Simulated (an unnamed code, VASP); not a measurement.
**BeH2O2 in VASP and in the unnamed code**

The input POSCAR:

```
BeH2O2
1.0
    4.5031722376      0.0000000000      0.0000000000
    0.0000000000      4.5944554404      0.0000000000
    0.0000000000      0.0000000000      6.9911609928
Be H O
4 8 8
Direct
    0.0364798067      0.7002019792      0.6260597783
    0.4635201933      0.2997980208      0.1260597783
    0.5364798067      0.7997980208      0.3739402217
    0.9635201933      0.2002019792      0.8739402217
    0.2726927173      0.0931750884      0.5686851651
    0.2273072827      0.9068249116      0.0686851651
    0.7726927173      0.4068249116      0.4313148349
    0.7273072827      0.5931750884      0.9313148349
    0.3531494969      0.4245371716      0.7819456212
    0.1468505031      0.5754628284      0.2819456212
    0.8531494969      0.0754628284      0.2180543788
    0.6468505031      0.9245371716      0.7180543788
    0.1824436033      0.1102862825      0.0495002097
    0.3175563967      0.8897137175      0.5495002097
    0.6824436033      0.3897137175      0.9504997903
    0.8175563967      0.6102862825      0.4504997903
    0.1557047981      0.4080398226      0.7286911842
    0.3442952019      0.5919601774      0.2286911842
    0.6557047981      0.0919601774      0.2713088158
    0.8442952019      0.9080398226      0.7713088158
```

The input INCAR.step1:

```
SYSTEM = BeH2O2
PREC = Accurate ; ENCUT = 520
ISMEAR = -1 ; SIGMA = 0.02
LREAL = Auto ; LASPH = .True.
NELM = 80 ; NBANDS = 48
GGA = PE ; ALGO = Normal
EDIFF = 1E-4 ; LWAVE = .True.
LCHARG = .False.
```

The input INCAR.step2:

```
SYSTEM = BeH2O2
PREC = Accurate ; ENCUT = 520
EDIFF = 1E-8 ; ISMEAR = -1
SIGMA = 0.02 ; LREAL = Auto
LASPH = .True. ; NELM = 80
ALGO = Normal ; ISIF = 2
LWAVE = .False. ; LCHARG = .False.
METAGGA = R2SCAN ; LMIXTAU = .True.
LEFG = .True. ; NBANDS = 48
ISTART = 1
```

KPOINTS

```
Automatic mesh
0
Gamma
  5 5 3
  0 0 0
```

Input for the unnamed code:

```yaml
crystal:
  lattice:
    - [4.5031722376, 0.0, 0.0]
    - [0.0, 4.5944554404, 0.0]
    - [0.0, 0.0, 6.9911609928]
  atoms:
    - { symbol: Be, position: [0.0364798067, 0.7002019792, 0.6260597783] }
    - { symbol: Be, position: [0.4635201933, 0.2997980208, 0.1260597783] }
    - { symbol: Be, position: [0.5364798067, 0.7997980208, 0.3739402217] }
    - { symbol: Be, position: [0.9635201933, 0.2002019792, 0.8739402217] }
    - { symbol: H, position: [0.2726927173, 0.0931750884, 0.5686851651] }
    - { symbol: H, position: [0.2273072827, 0.9068249116, 0.0686851651] }
    - { symbol: H, position: [0.7726927173, 0.4068249116, 0.4313148349] }
    - { symbol: H, position: [0.7273072827, 0.5931750884, 0.9313148349] }
    - { symbol: H, position: [0.3531494969, 0.4245371716, 0.7819456212] }
    - { symbol: H, position: [0.1468505031, 0.5754628284, 0.2819456212] }
    - { symbol: H, position: [0.8531494969, 0.0754628284, 0.2180543788] }
    - { symbol: H, position: [0.6468505031, 0.9245371716, 0.7180543788] }
    - { symbol: O, position: [0.1824436033, 0.1102862825, 0.0495002097] }
    - { symbol: O, position: [0.3175563967, 0.8897137175, 0.5495002097] }
    - { symbol: O, position: [0.6824436033, 0.3897137175, 0.9504997903] }
    - { symbol: O, position: [0.8175563967, 0.6102862825, 0.4504997903] }
    - { symbol: O, position: [0.1557047981, 0.4080398226, 0.7286911842] }
    - { symbol: O, position: [0.3442952019, 0.5919601774, 0.2286911842] }
    - { symbol: O, position: [0.6557047981, 0.0919601774, 0.2713088158] }
    - { symbol: O, position: [0.8442952019, 0.9080398226, 0.7713088158] }
kpoints:
  mp_grid: { grid: [5, 5, 3] }
scf:
  occupations: { method: fermi_dirac, width: 0.02 }
hamiltonian:
  xc: r2scan
  pseudopotentials: { kind: paw }
output:
  forces: true
  stress: true
  populations: true
  efg:
    quadrupole_moments_barn: { Be: 0.05288, H: 0.00285783, O: -0.02558 }
    contact_densities: true
```

Change from the starting cell: volume scaled by 0.98.

Alike in both runs: task electric field gradients; functional r2SCAN; k mesh 5 × 5 × 3; occupations fermi-dirac, width 0.02 eV; no spin polarisation.

```csv
,VASP,unnamed code
version,VASP 6.6.1,unnamed code
potentials or method,"VASP PAW PBE potentials, release 64 (Be, H, O)","plane-wave PAW, scalar-relativistic"
plane-wave cutoff (eV),520,500
valence electrons in the cell,64,64
```

The unnamed code gave:

| Quantity | Value |
| --- | --- |
| gap on the k mesh at the Fermi level (eV) | 6.22 |
| pressure (GPa) | 2.0 |
| traceless stress, the component that is largest in VASP (GPa) | -1.16 |
| rms of the force components (eV/Å) | 0.134 |
| size of Vzz on the site where it differs most (V/Å²) | 108.7 |

Task: Estimate VASP's values.

Result: gap on the k mesh at the Fermi level (eV): 6.20; pressure (GPa): 2.3; traceless stress, the component that is largest in VASP (GPa): -1.57; rms of the force components (eV/Å): 0.206; size of Vzz on the site where it differs most (V/Å²): 105.9.

VASP's potentials were made for PBE, not for r2SCAN. Atom by atom the forces differ by 0.072 eV/Å (rms over components). With one functional, cell and mesh, what is left measures potentials, basis and numerics.

Time and hardware:

|  | VASP | unnamed code |
| --- | --- | --- |
| wall time | not given | 33 s |
| run on | 1 core | 1 thread |
| processor | AMD EPYC 9R45 (Zen 5) | Arm Neoverse V2 |
| launch command | `mpirun -np 1 vasp_std > vasp.out` | `dft run input.yaml --threads 1 --pin off --max-ram 3072MiB --backend cpu --events-out ev --progress --plain --runs-dir out` |

Each time is that of a single run on a host shared with other jobs, which can slow it. A run may also have computed things that aren't shown. The unnamed code was a development build. These times show the scale of the cost.
